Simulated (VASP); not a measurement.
# KPrI4 (F-43m) in VASP: further runs

KPrI4 is run at these levels: PBE; tasks: single point, relaxation of cell and atoms.

Everything below comes from runs of VASP 6.6.1. Logs are shortened: lines on timing, memory, paths and dates and some standing lists are left out, and cuts for length are marked.

### 1 The cell of the first run

Symmetry: F-43m, No. 216, cubic system. The conventional cell has a = 10.245 Å, b = 10.245 Å, c = 10.245 Å, α = 90.00°, β = 90.00°, γ = 90.00°. K (site symmetry -43m) has 12 I at 4.25 Å and 4 Pr at 4.44 Å within 5.6 Å. Within 5.6 Å of Pr (site symmetry -43m) lie 12 I at 4.25 Å and 4 K at 4.44 Å. Within 4.7 Å of I (site symmetry 3m) lie 6 I at 3.61 to 3.63 Å and 3 Pr at 4.25 Å and 3 K at 4.25 Å.

The cell was built from a structure type or drawn by symmetry, and may not be a known phase.

### 2 Single point, PBE

The input, INCAR:

```
SYSTEM = KPrI4
PREC = Accurate
ENCUT = 500
EDIFF = 1E-6
ISMEAR = 0
SIGMA = 0.15
LREAL = .False.
LASPH = .True.
NELM = 200
ALGO = Normal
ISIF = 2
LWAVE = .False.
LCHARG = .False.
GGA = PE
NBANDS = 33
GGA_COMPAT = .False.
LMAXMIX = 6
```

The input, KPOINTS:

```
regular mesh
0
Gamma
  2 2 2
  0 0 0
```

The input, POSCAR:

```
KPrI4
1.0
    0.0000000000      5.1225476002      5.1225476002
    5.1225476002      0.0000000000      5.1225476002
    5.1225476002      5.1225476002      0.0000000000
K Pr I
1 1 4
Direct
    0.0000000000      0.0000000000      0.0000000000
    0.7500000000      0.7500000000      0.7500000000
    0.8737128949      0.3754290350      0.3754290350
    0.3754290350      0.3754290350      0.3754290350
    0.3754290350      0.8737128949      0.3754290350
    0.3754290350      0.3754290350      0.8737128949
```

Potentials or basis: VASP PAW PBE potentials, release 64 (K_sv, Pr_3, I), 4f in core.

Run with:

```
cat potpaw_PBE.64/K_sv/POTCAR potpaw_PBE.64/Pr_3/POTCAR potpaw_PBE.64/I/POTCAR > POTCAR
mpirun -np 1 vasp_std > vasp.out
```

OUTCAR:

```text
SYSTEM = KPrI4
   PREC = Accurate
   ENCUT = 500
   EDIFF = 1E-6
   ISMEAR = 0
   LREAL = .False.
   LASPH = .True.
   NELM = 200
   ISIF = 2
   GGA = PE

 ion  position               nearest neighbor table
   1  0.000  0.000  0.000-
   2  0.750  0.750  0.750-
   3  0.874  0.375  0.375-
   4  0.375  0.375  0.375-
   5  0.375  0.874  0.375-
   6  0.375  0.375  0.874-

  LATTYP: Found a face centered cubic cell.
 ALAT       =    10.2450952004

  Lattice vectors:

 A1 = (   0.0000000000,   5.1225476002,   5.1225476002)
 A2 = (   5.1225476002,   0.0000000000,   5.1225476002)
 A3 = (   5.1225476002,   5.1225476002,   0.0000000000)

Analysis of symmetry for initial positions (statically):
=====================================================================
 Subroutine PRICEL returns:
 Original cell was already a primitive cell.

 Routine SETGRP: Setting up the symmetry group for a
 face centered cubic supercell.

 Subroutine GETGRP returns: Found 24 space group operations
 (whereof 24 operations were pure point group operations)
 out of a pool of 48 trial point group operations.

The static configuration has the point symmetry T_d .

Analysis of symmetry for dynamics (positions and initial velocities):
=====================================================================
 Subroutine PRICEL returns:
 Original cell was already a primitive cell.

 Routine SETGRP: Setting up the symmetry group for a
 face centered cubic supercell.

 Subroutine GETGRP returns: Found 24 space group operations
 (whereof 24 operations were pure point group operations)
 out of a pool of 48 trial point group operations.

The dynamic configuration has the point symmetry T_d .

 Subroutine INISYM returns: Found 24 space group operations
 (whereof 24 operations are pure point group operations),
 and found     1 'primitive' translations

----------------------------------------------------------------------------------------

                                     Primitive cell

  volume of cell :     268.8364

  direct lattice vectors                    reciprocal lattice vectors
     0.000000000  5.122547600  5.122547600    -0.097607683  0.097607683  0.097607683
     5.122547600  0.000000000  5.122547600     0.097607683 -0.097607683  0.097607683
     5.122547600  5.122547600  0.000000000     0.097607683  0.097607683 -0.097607683

  length of vectors
     7.244376290  7.244376290  7.244376290     0.169061465  0.169061465  0.169061465

  position of ions in fractional coordinates (direct lattice)
     0.000000000  0.000000000  0.000000000
     0.750000000  0.750000000  0.750000000
     0.873712895  0.375429035  0.375429035
     0.375429035  0.375429035  0.375429035
     0.375429035  0.873712895  0.375429035
     0.375429035  0.375429035  0.873712895

  ion indices of the primitive-cell ions
   primitive index   ion index
                 1           1
                 2           2
                 3           3
                 4           4
                 5           5
                 6           6

----------------------------------------------------------------------------------------

 KPOINTS: regular mesh

Automatic generation of k-mesh.
 Grid dimensions read from file:
 generate k-points for:    2    2    2

 Generating k-lattice:

  Cartesian coordinates                     Fractional coordinates (reciprocal lattice)
    -0.048803841  0.048803841  0.048803841     0.500000000  0.000000000  0.000000000
     0.048803841 -0.048803841  0.048803841     0.000000000  0.500000000  0.000000000
     0.048803841  0.048803841 -0.048803841     0.000000000  0.000000000  0.500000000

  Length of vectors
     0.084530733  0.084530733  0.084530733

  Shift w.r.t. Gamma in fractional coordinates (k-lattice)
     0.000000000  0.000000000  0.000000000

 Subroutine IBZKPT returns following result:
 ===========================================

 Found      3 irreducible k-points:

 Following reciprocal coordinates:
            Coordinates               Weight
  0.000000  0.000000  0.000000      1.000000
  0.500000  0.000000  0.000000      4.000000
  0.500000  0.500000  0.000000      3.000000
   k-points           NKPTS =      3   k-points in BZ     NKDIM =      3   number of bands    NBANDS=     33
   number of dos      NEDOS =    301   number of ions     NIONS =      6
   total plane-waves  NPLWV = 157464
   dimension x,y,z NGX =    54 NGY =   54 NGZ =   54
   dimension x,y,z NGXF=   108 NGYF=  108 NGZF=  108
   ions per type =               1   1   4
   NGX,Y,Z   is equivalent  to a cutoff of  12.39, 12.39, 12.39 a.u.
   NGXF,Y,Z  is equivalent  to a cutoff of  24.78, 24.78, 24.78 a.u.
 SYSTEM =  KPrI4
   PREC   = accura    normal or accurate (medium, high low for compatibility)
   ISTART =      0    job   : 0-new  1-cont  2-samecut
   ICHARG =      2    charge: 1-file 2-atom 10-const
   ISPIN  =      1    spin polarized calculation?
   LNONCOLLINEAR =      F non collinear calculations
   LSORBIT =      F    spin-orbit coupling
   LASPH  =      T    aspherical Exc in radial PAW
   ENCUT  =  500.0 eV  36.75 Ry    6.06 a.u.  13.21 13.21 13.21*2*pi/ulx,y,z
   NELM   =    200;   NELMIN=  2; NELMDL= -5     # of ELM steps
   EDIFF  = 0.1E-05   stopping-criterion for ELM
   LREAL  =      F    real-space projection
   EDIFFG = 0.1E-04   stopping-criterion for IOM
   NSW    =      0    number of steps for IOM
   IBRION =     -1    ionic relax: 0-MD 1-quasi-New 2-CG
   NFREE  =      0    steps in history (QN), initial steepest desc. (CG)
   ISIF   =      2    stress and relaxation
   ISYM   =      2    0-nonsym 1-usesym 2-fastsym
   POTIM  = 0.5000    time-step for ionic-motion
   TEBEG  =    0.0;   TEEND  =   0.0 temperature during run
   PSTRESS=    0.0 pullay stress
   NELECT =      48.0000    total number of electrons
   NUPDOWN=      -1.0000    fix difference up-down
   EMIN   =  10.00;   EMAX   =-10.00  energy-range for DOS
   EFERMI =   0.00;   METHOD = LEGACY
   ISMEAR =     0;   SIGMA  =   0.15  broadening in eV -4-tet -1-fermi 0-gaus
   EFERMI_NEDOS =   21; number of points for ismear=-14 and -15
   IALGO  =     38    algorithm
   IMIX   =      4    mixing-type and parameters
     AMIX     =   0.40;   BMIX     =  1.00
     AMIX_MAG =   1.60;   BMIX_MAG =  1.00
  volume/ion in A,a.u.               =      44.81       302.37
  Fermi-wavevector in a.u.,A,eV,Ry     =   0.921848  1.742040 11.562278  0.849803
  Thomas-Fermi vector in A             =   2.047310
   LORBIT       =      0    0 simple, 1 ext, 2 COOP (PROOUT), +10 PAW based schemes
   GGA     = PE    functional components
   LHFCALC =     F    Hartree Fock is set to
   AEXX    =    0.0000 exact exchange contribution
   IVDW    =     0    specifies the selected vdW correction
   LEPSILON=     F    determine dielectric tensor
   LRPA    =     F    only Hartree local field effects (RPA)
 non-spin polarized calculation
 Gauss-broadening in eV      SIGMA  =   0.15
  energy-cutoff  :      500.00
  volume of cell :      268.84
 maximum number of plane-waves:      6855
 NGX is ok and might be reduce to    54
   NGX = 27   NGY = 27   NGZ = 27

 number of electron      47.9999997 magnetization

 Free energy of the ion-electron system (eV)
  ---------------------------------------------------
  ext. energy  EPLUGINS =         0.00000000
  ---------------------------------------------------
  free energy    TOTEN  =       -12.63136673 eV

  energy without entropy =      -12.51049215  energy(sigma->0) =      -12.57092944

 E-fermi :   3.0139     XC(G=0):  -7.8361

 val. band max:        3.0086227228   @ k =   0.5000   0.0000   0.0000
 cond. band min:       3.0674931071   @ k =   0.0000   0.0000   0.0000
 fundamental gap:      0.0588703843
 Fermi energy:         3.0139137071

 k-point     1 :       0.0000    0.0000    0.0000
  band No.  band energies     occupation
      1     -36.1123      2.00000
      2     -28.6796      2.00000
      3     -17.9025      2.00000
      4     -17.9025      2.00000
      5     -17.9025      2.00000
      6     -12.1456      2.00000
[... 25 lines left out ...]
     32       5.7243      0.00000
     33       5.7243      0.00000

 k-point     2 :       0.5000    0.0000    0.0000
  band No.  band energies     occupation
      1     -36.1123      2.00000
      2     -28.6796      2.00000
      3     -17.9030      2.00000
      4     -17.9026      2.00000
      5     -17.9026      2.00000
      6     -12.1484      2.00000
[... 25 lines left out ...]
     32       6.7455      0.00000
     33       6.7455      0.00000

 k-point     3 :       0.5000    0.5000    0.0000
  band No.  band energies     occupation
      1     -36.1123      2.00000
      2     -28.6796      2.00000
      3     -17.9029      2.00000
      4     -17.9027      2.00000
      5     -17.9027      2.00000
      6     -12.1479      2.00000
[... 25 lines left out ...]
     32       6.6596      0.00000
     33       6.6596      0.00000

------------------------ aborting loop because EDIFF is reached ----------------------------------------

  FORCE on cell =-STRESS in cart. coord.  units (eV):
  Direction    XX          YY          ZZ          XY          YZ          ZX
  --------------------------------------------------------------------------------------
  -------------------------------------------------------------------------------------
  Total       -1.2730271     -1.2730271     -1.2730271      0.0000000     -0.0000000      0.0000000
  in kB       -7.5868277     -7.5868277     -7.5868277      0.0000000     -0.0000000      0.0000000
  external PRESSURE =      -7.5868277 kB  Pullay stress =       0.0000000 kB

 VOLUME and BASIS-vectors are now :
 -----------------------------------------------------------------------------
  energy-cutoff  :      500.00
  volume of cell :      268.84
      direct lattice vectors                 reciprocal lattice vectors
     0.000000000  5.122547600  5.122547600    -0.097607683  0.097607683  0.097607683
     5.122547600  0.000000000  5.122547600     0.097607683 -0.097607683  0.097607683
     5.122547600  5.122547600  0.000000000     0.097607683  0.097607683 -0.097607683

 POSITION                                       TOTAL-FORCE (eV/Angst)
 -----------------------------------------------------------------------------------
      0.00000      0.00000      0.00000        -0.000000     -0.000000      0.000000
      7.68382      7.68382      7.68382        -0.000000     -0.000000      0.000000
      3.84631      6.39879      6.39879        -0.002735      0.002735      0.002735
      3.84631      3.84631      3.84631        -0.002735     -0.002735     -0.002735
      6.39879      3.84631      6.39879         0.002735     -0.002735      0.002735
      6.39879      6.39879      3.84631         0.002735      0.002735     -0.002735
 -----------------------------------------------------------------------------------
    total drift:                                0.000001      0.000001      0.000001

  FREE ENERGIE OF THE ION-ELECTRON SYSTEM (eV)
  ---------------------------------------------------
  free  energy   TOTEN  =       -12.6313667348 eV

  energy  without entropy=      -12.5104921532  energy(sigma->0) =      -12.57092944
```

Run time: 73 s. Hardware: 1 thread of Intel Xeon Platinum 8488C (Sapphire Rapids), shared host; peak memory 0.39 GiB.

What came out:

| Property | Result |
| --- | --- |
| Free energy | -12.6314 eV |
| Pressure | -0.8 GPa |
| Largest force | 0.005 eV/Å |
| Band gap on the k mesh | zero (bands 24 and 25 overlap by 0.06 eV) |

Forces in eV/Å, atoms in the order of the input:
```
K    0.000  0.000  0.000
Pr   0.000  0.000  0.000
I   -0.003  0.003  0.003
I   -0.003 -0.003 -0.003
I    0.003 -0.003  0.003
I    0.003  0.003 -0.003
```

Caveat: the k points lie up to 0.53 Å⁻¹ apart; spin-orbit coupling is left out, which moves the levels of the heavy elements; the 4f electrons are frozen in the core, so they carry no moment and show no levels; the run has no spin polarisation. Spin polarisation is off, so any magnetic state and its effect on volume and gap are missing.

[end of part 1 of 2]
